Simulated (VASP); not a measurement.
Cr2Si2As: single point with PBE

The system is Cr2Si2As.

```
Si As Cr
1.0
     0.00000    3.86642    0.00000
     3.86642    0.00000    0.00000
     1.93321    1.93321   -5.26642
Si As Cr
2 1 2
Direct
  0.38610 0.38610 0.22780
  0.61390 0.61390 0.77220
  0.00000 0.00000 0.00000
  0.75000 0.25000 0.50000
  0.25000 0.75000 0.50000
```

```json
{"Program": "VASP 6.6.1", "Task": "single point", "Functional": "PBE", "Potentials or basis": "VASP PAW PBE potentials, release 64 (Si, As, Cr_pv)", "Cutoff": "520 eV", "k mesh": "9 × 9 × 9", "Occupations": "fermi-dirac, width 0.03 eV", "Spin": "no spin polarisation", "Dipole correction": "no", "k mesh for the DOS": "14 × 14 × 14", "Occupations for the DOS": "tetrahedron", "Further INCAR settings": "ALGO = Normal; EDIFF = 1e-06; NBANDS = 26"}
```

The valence electrons inside the program's atomic spheres are Si 1.68; As 2.54; Cr 10.85.

Levels at points of the mesh, in eV from the Fermi level:
```tsv
k point	band 15	band 16	band 17	band 18	band 19	band 20	band 21	band 22
(0.00, 0.00, 0.00)	-0.50	-0.50	-0.24	0.03	0.14	0.14	1.20	1.37
(0.50, 0.00, 0.00)	-1.44	-1.37	-0.56	-0.46	-0.10	0.00	0.48	0.50
(0.50, 0.50, 0.00)	-1.90	-1.10	-0.88	-0.53	-0.19	0.59	0.68	0.69
(0.00, 0.00, 0.50)	-2.31	-1.90	-0.47	0.16	0.16	0.77	0.94	1.23
```

It took 4.8 min on 1 thread of Intel(R) Xeon(R) Platinum 8488C (Sapphire Rapids), on a shared host, peak memory 0.55 GiB.

Caveat: the run has no spin polarisation. Spin polarisation is off, so any magnetic state and its effect on volume and gap are missing.
